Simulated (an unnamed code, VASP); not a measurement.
# One calculation of ZnS, two programs

```xyz
2
Lattice="0.0000 2.7020 2.7020 2.7020 0.0000 2.7020 2.7020 2.7020 0.0000" Properties=species:S:1:pos:R:3 pbc="T T T"
Zn    4.0530    4.0530    4.0530
S     0.0000    0.0000    0.0000
```

Alike in both runs: task single point; functional PBE0; k mesh 6 × 6 × 6; occupations fermi-dirac, width 0.05 eV; no spin polarisation.

|  | VASP | unnamed code |
| --- | --- | --- |
| version | VASP 6.6.1 | unnamed code |
| potentials or method | VASP PAW PBE potentials, release 64 (Zn, S), cutoff 520 eV | all-electron PAW datasets made for the crystal |

```csv
,VASP,unnamed code,unnamed code less VASP
gap on the k mesh at the Fermi level (eV),4.01,4.01,-0.004
least direct gap on the mesh (eV),4.01,4.01,-0.004
pressure (GPa),0.6,0.7,+0.08
```

The unnamed code ran all-electron here, and VASP with PAW potentials.

How long it took:

- unnamed code: 84 s of wall time on 2 threads of an AMD EPYC 7R13 (Zen 3), started by `dft run input.yaml --threads 2 --pin off --max-ram 8192MiB --backend cpu --events-out ev --progress --plain --runs-dir out`.

Each time is that of a single run on a shared host, so it is rough. A run may also have computed things that aren't shown. The unnamed code was a development build. These times show the scale of the cost.
